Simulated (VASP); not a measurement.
Write the native input for VASP 6.6.1 that does the following.

```yaml
Task: single point
Functional: PBE
Potentials_or_basis: VASP PAW PBE potentials, release 64 (Nb_sv, C)
Cutoff: 520 eV
k_mesh: 15 × 15 × 14
Occupations: gaussian, width 0.1 eV
Spin: no spin polarisation
Dipole_correction: no
Further_INCAR_settings: ALGO = Normal; EDIFF = 1e-06; NBANDS = 18
```

The structure of NbC2 lies in POSCAR:

```
NbC2
1.0
    3.1807940141      0.0000000000      0.0000000000
   -1.5903970070      2.7546484204      0.0000000000
    0.0000000000      0.0000000000      3.1050522892
Nb C
1 2
Direct
    0.0000000000      0.0000000000      0.0000000000
    0.3333333333      0.6666666667      0.5000000000
    0.6666666667      0.3333333333      0.5000000000
```

One way to write it, as run:

INCAR

```
SYSTEM = NbC2
ALGO = Normal
EDIFF = 1E-6
ENCUT = 520
GGA = PE
ISIF = 2
ISMEAR = 0
LASPH = .TRUE.
LCHARG = .FALSE.
LREAL = .FALSE.
LWAVE = .FALSE.
NBANDS = 18
NELM = 60
PREC = Accurate
SIGMA = 0.1
```

KPOINTS

```
k-points
0
G
  15 15 14
  0 0 0
```

Potentials or basis: VASP PAW PBE potentials, release 64 (Nb_sv, C).

Command:

```bash
$ cat potpaw_PBE.64/Nb_sv/POTCAR potpaw_PBE.64/C/POTCAR > POTCAR
$ mpirun -np 1 vasp_std > vasp.out
```

It gave:

```
Pressure               : -0.3 GPa
Band gap on the k mesh : zero (an odd number of electrons rules out a gap without spin polarisation)
```

Wall time 84 s on 1 thread of Intel Xeon 8259CL, with other jobs on the host, peak memory 0.22 GiB.
